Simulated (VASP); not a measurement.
Write the native input for VASP 6.6.1 that does the following.

```yaml
Task: single point
Functional: PBE
Potentials_or_basis: VASP PAW PBE potentials, release 64 (Sc_sv, Al)
Cutoff: 520 eV
k_mesh: 4 × 4 × 4
Occupations: gaussian, width 0.2 eV
Spin: no spin polarisation
Dipole_correction: no
Further_INCAR_settings: ALGO = Fast; EDIFF = 1e-07; NBANDS = 58
```

The structure of Sc4Al lies in POSCAR:

```
Sc4Al
1.0
   -3.5345510000     -3.5345510000      2.2365020000
   -3.5345510000      3.5345510000      2.2365020000
   -7.0691020000      0.0000000000     -4.4730040000
Sc Al
8 2
Direct
    0.0033640000      0.6050820000      0.8042230000
    0.5033640000      0.1050820000      0.3042230000
    0.5088755000      0.2919835000      0.9004295000
    0.0088755000      0.7919835000      0.4004295000
    0.9911245000      0.2080165000      0.5995705000
    0.4911245000      0.7080165000      0.0995705000
    0.4966360000      0.8949180000      0.6957770000
    0.9966360000      0.3949180000      0.1957770000
    0.0000000000      0.0000000000      0.0000000000
    0.5000000000      0.5000000000      0.5000000000
```

One way to write it, as run:

INCAR

```
PREC = Accurate
ENCUT = 520
EDIFF = 1E-7
ISMEAR = 0
SIGMA = 0.2
LREAL = F
LASPH = T
NELM = 60
ALGO = Fast
ISIF = 2
LWAVE = F
LCHARG = F
GGA = PE
NBANDS = 58
```

KPOINTS

```
Automatic mesh
0
Gamma
  4 4 4
```

Potentials or basis: VASP PAW PBE potentials, release 64 (Sc_sv, Al).

Command:

```console
$ cat potpaw_PBE.64/Sc_sv/POTCAR potpaw_PBE.64/Al/POTCAR > POTCAR
$ mpirun -np 1 vasp_std > vasp.out
```

Results of the run:

The pressure is 0.2 GPa. The largest force is 0.020 eV/Å and the band gap on the k mesh is zero (bands 47 and 48 overlap by 0.24 eV).

It took 15 min on 1 thread of AMD EPYC 7R13 Processor (Zen 3), with other jobs on the host, peak memory 0.51 GiB.
